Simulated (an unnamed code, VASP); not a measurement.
## InAs in VASP and in the unnamed code

The input INCAR:

```
PREC     = Accurate       # precision mode
ENCUT    = 500            # plane-wave cutoff, eV
EDIFF    = 1E-6           # SCF threshold, eV
ISMEAR   = -1             # smearing method
SIGMA    = 0.1            # smearing width, eV
LREAL    = F              # projectors in reciprocal space
LASPH    = T              # aspherical terms in the spheres
NELM     = 120            # most SCF steps
ALGO     = Normal         # electronic algorithm
ISIF     = 2              # what is computed and relaxed
LWAVE    = F              # write WAVECAR
LCHARG   = T              # write CHGCAR
GGA      = PS             # functional
LELF     = T              # ELF
LVHAR    = T            
NBANDS   = 16             # bands
GGA_COMPAT= F
```

The input KPOINTS:

```
Automatic mesh
0
Gamma
  12 12 12
```

The input POSCAR:

```
InAs
1.0
    0.0000000000      3.0439245820      3.0439245820
    3.0439245820      0.0000000000      3.0439245820
    3.0439245820      3.0439245820      0.0000000000
In As
1 1
Direct
    0.0000000000      0.0000000000      0.0000000000
    0.7500000000      0.7500000000      0.7500000000
```

Input for the unnamed code:

```yaml
crystal:
  lattice:
    - [0.0, 3.04392458196, 3.04392458196]
    - [3.04392458196, 0.0, 3.04392458196]
    - [3.04392458196, 3.04392458196, 0.0]
  atoms:
    - { symbol: In, position: [0.0, 0.0, 0.0] }
    - { symbol: As, position: [0.75, 0.75, 0.75] }
kpoints:
  mp_grid: { grid: [12, 12, 12] }
scf:
  occupations: { method: fermi_dirac, width: 0.1 }
hamiltonian:
  xc: pbesol
  pseudopotentials: { kind: paw }
output:
  forces: true
  stress: true
  eigenvalues: true
  eigenstates:
    nscf_kmesh: { grid: [16, 16, 16] }
    de_dk: true
    e_range: [-14, 14]
  optics:
    e_range: [0, 25]
    de: 0.2
    sigma: 0.15
    bands: { spectra_wanted_up_to: 25 }
    nscf_kmesh: { grid: [16, 16, 16] }
    drude_damping: 0.05
checkpoint:
  write: ck
  write_wavefunctions: false
```

Alike in both runs: task single point; functional PBEsol; k mesh 12 × 12 × 12; occupations fermi-dirac, width 0.1 eV; no spin polarisation.

|  | VASP | unnamed code |
| --- | --- | --- |
| version | VASP 6.6.1 | unnamed code |
| potentials or method | VASP PAW PBE potentials, release 64 (In_d, As) | PAW with the unnamed code's default frozen-core files, scalar-relativistic |
| plane-wave cutoff (eV) | 500 | 420 |
| valence electrons in the cell | 18 | 28 |

The unnamed code gave:

```
pressure (GPa) : 0.0
```

**Question.** What did VASP give for the same quantities?

**Answer.** Pressure (GPa): 0.1.

VASP's potentials were made for PBE, not for PBEsol. With one functional, cell and mesh, what is left measures potentials, basis and numerics. VASP's potentials hold 18 valence electrons a cell and the unnamed code's 28, so a difference there can come from the potentials and not from the codes. The unnamed code's warnings: optics on partly filled bands.

How long it took:

|  | VASP | unnamed code |
| --- | --- | --- |
| wall time | not given | 156 s |
| run on | 1 core | 1 thread |
| processor | virtual AMD Turin | Arm Neoverse V2 |
| launch command | `mpirun -np 1 vasp_std > vasp.out` | `dft run input.yaml --threads 1 --pin off --max-ram 3072MiB --backend cpu --events-out ev --progress --plain --runs-dir out` |

Each run was timed once on a shared host, so it is rough. A run may also have computed things that aren't shown. The unnamed code was a development build.
